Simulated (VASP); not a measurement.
Write the native input for VASP 6.6.1 that does the following.

| Property | Result |
| --- | --- |
| Task | single point |
| Functional | PBE |
| Potentials or basis | VASP PAW PBE potentials, release 64 (Ca_sv, C, O) |
| Cutoff | 520 eV |
| k mesh | 4 × 4 × 1 |
| Occupations | gaussian, width 0.1 eV |
| Spin | no spin polarisation |
| Dipole correction | yes |
| Further INCAR settings | ALGO = Normal; EDIFF = 1e-06; NBANDS = 56 |

The structure of Ca8CO lies in POSCAR:

```
Ca8CO
1.0
    7.8132359333      0.0000000000      0.0000000000
    0.0000000000      7.8132359333      0.0000000000
    0.0000000000      0.0000000000     20.6093933580
Ca C O
8 1 1
Direct
    0.2500000000      0.2500000000      0.1940862562
    0.2500000000      0.7500000000      0.1940862562
    0.7500000000      0.2500000000      0.1940862562
    0.7500000000      0.7500000000      0.1940862562
    0.0000000000      0.0000000000      0.3206981032
    0.0000000000      0.5000000000      0.3206981032
    0.5000000000      0.0000000000      0.3206981032
    0.5000000000      0.5000000000      0.3206981032
    0.0000000000      0.0000000000      0.4623810702
    0.1014041738      0.1014041738      0.4769487039
```

These files were run (other wordings do the same):

INCAR

```
PREC = Accurate
ENCUT = 520
EDIFF = 1E-6
ISMEAR = 0
SIGMA = 0.1
LREAL = False
LASPH = True
NELM = 80
ALGO = Normal
ISIF = 2
LWAVE = False
LCHARG = False
LDIPOL = True
IDIPOL = 3
DIPOL = 0.5 0.5 0.300
GGA = PE
NBANDS = 56
```

KPOINTS

```
regular mesh
0
Gamma
  4 4 1
```

Potentials or basis: VASP PAW PBE potentials, release 64 (Ca_sv, C, O).

The run is started by

```sh
$ cat potpaw_PBE.64/Ca_sv/POTCAR potpaw_PBE.64/C/POTCAR potpaw_PBE.64/O/POTCAR > POTCAR
$ mpirun -np 1 vasp_std > vasp.out
```

It gave:

```yaml
Largest_force: 0.282 eV/Å
Band_gap_on_the_k_mesh: zero (bands 45 and 46 overlap by 0.10 eV)
```

It took 17 min on 1 thread of Intel(R) Xeon(R) 6975P-C (Granite Rapids) (shared host), peak memory 1.2 GiB.
